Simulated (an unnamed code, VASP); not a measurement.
Two plane-wave programs on Cu

```
Cu
1.0
    -1.37385    1.37385    1.35785
     1.37385   -1.37385    1.35785
     1.37385    1.37385   -1.35785
Cu
1
Cartesian
  0.0000 0.0000 0.0000
```

Alike in both runs: task single point; functional LDA; k mesh 22 × 22 × 22; occupations gaussian, width 0.15 eV; no spin polarisation.

|  | VASP | unnamed code |
| --- | --- | --- |
| version | VASP 6.6.1 | unnamed code |
| potentials or method | VASP PAW LDA potentials, release 64 (Cu) | scalar-relativistic, plane waves, PAW |
| plane-wave cutoff (eV) | 520 | 520 |
| valence electrons in the cell | 11 | 19 |

|  | VASP | unnamed code | unnamed code less VASP |
| --- | --- | --- | --- |
| gap on the k mesh at the Fermi level (eV) | none | none | - |
| pressure (GPa) | 14.8 | 13.8 | -0.98 |
| traceless stress, the component that is largest in VASP (GPa) | -0.07 | -0.07 | +0.005 |

The unnamed code warns that its potentials were made for another functional, while VASP's fit it. LDA's correlation is that of Perdew and Zunger in VASP and of Perdew and Wang (1992) in the unnamed code. A gap of «none» marks a metal or a gap that the smearing closes. VASP's potentials hold 11 valence electrons a cell and the unnamed code's 19, so a difference there can come from the potentials and not from the codes.

How long it took:

- unnamed code: 3.1 s of wall time on 1 thread of an AMD EPYC 9R45 (Zen 5), started by `dft run input.yaml --threads 1 --pin off --max-ram 2048MiB --backend cpu --events-out ev --progress --plain --runs-dir out`.

Each time is that of a single run on a host shared with other jobs, which can slow it. A time includes anything else that the run computed. The unnamed code was a development build.
